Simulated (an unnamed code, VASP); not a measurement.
Tl: VASP beside the unnamed code

```xyz
1
Lattice="0.0000 2.2895 2.2895 2.2895 0.0000 2.2895 2.2895 2.2895 0.0000" Properties=species:S:1:pos:R:3 pbc="T T T"
Tl    0.0000    0.0000    0.0000
```

Change from the starting cell: volume scaled by 0.8.

Alike in both runs: task relaxation of cell and atoms; functional pbe exchange, pbesol correlation; k mesh 9 × 9 × 9; occupations gaussian, width 0.05 eV; collinear spin.

|  | VASP | unnamed code |
| --- | --- | --- |
| version | VASP 6.6.1 | unnamed code |
| potentials or method | VASP PAW PBE potentials, release 64 (Tl_d), cutoff 500 eV | all-electron LAPW, scalar-relativistic |

The unnamed code gave:

- net moment per atom (μB): 0.00
- relaxed volume (Å³/atom): 31.91
- relaxed length of the cell vector where the two differ most in proportion (Å): 3.560

Q: Estimate VASP's values.

A: net moment per atom (μB): 0.00; relaxed volume (Å³/atom): 31.89; relaxed length of the cell vector where the two differ most in proportion (Å): 3.560.

VASP's potentials were made for PBE, not for pbe exchange, pbesol correlation. The unnamed code ran all-electron here, and VASP with PAW potentials.

Neither program's run includes spin-orbit coupling. Noted on VASP's run: the volume moved by over 15 %.

Run times:

- unnamed code: 40 s of wall time on 1 thread of an Intel Xeon Platinum 8259CL (Skylake/Cascade Lake), started by `dft run input.yaml --threads 1 --pin off --max-ram 2560MiB --backend cpu --events-out ev --progress --plain --runs-dir out`.

Each run was timed once on a shared host, so it is rough. The unnamed code's time covers its whole relaxation, of 6 steps. The unnamed code was a development build. These times show the scale of the cost.
